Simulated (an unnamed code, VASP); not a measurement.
**MgS: VASP beside the unnamed code**

```
Mg S
1.0
     4.02863    0.00000    0.00000
    -2.01431    3.48889    0.00000
     0.00000    0.00000    6.45439
Mg S
2 2
Cartesian
  0.0000 2.3259 -0.0185
  2.0143 1.1630 3.2087
  0.0000 2.3259 2.4389
  2.0143 1.1630 5.6661
```

Alike in both runs: task single point; functional HSE06; k mesh 6 × 6 × 4; no spin polarisation.

```csv
,VASP,unnamed code
version,VASP 6.6.1,unnamed code
potentials or method,"VASP PAW PBE potentials, release 64 (Mg, S)","plane waves, PAW"
plane-wave cutoff (eV),520,420
occupations,"gaussian, width 0.01 eV",fixed
valence electrons in the cell,16,32
```

|  | VASP | unnamed code | unnamed code less VASP |
| --- | --- | --- | --- |
| gap on the k mesh at the Fermi level (eV) | 4.52 | 4.53 | +0.017 |
| pressure (GPa) | -0.2 | 0.0 | +0.17 |

VASP's potentials hold 16 valence electrons a cell and the unnamed code's 32, so a difference there can come from the potentials and not from the codes. The unnamed code's warnings: stress exchange threshold loose, stress scf threshold loose.

Cost of the runs:

- unnamed code: 68 s of wall time on 2 threads of an Arm Neoverse V2, started by `dft run input.yaml --threads 2 --pin off --max-ram 2211MiB --backend cpu --events-out ev --progress --plain --runs-dir out`.

Each time is that of a single run on a host shared with other jobs, which can slow it. A time includes anything else that the run computed. The unnamed code was a development build. These times show the scale of the cost.
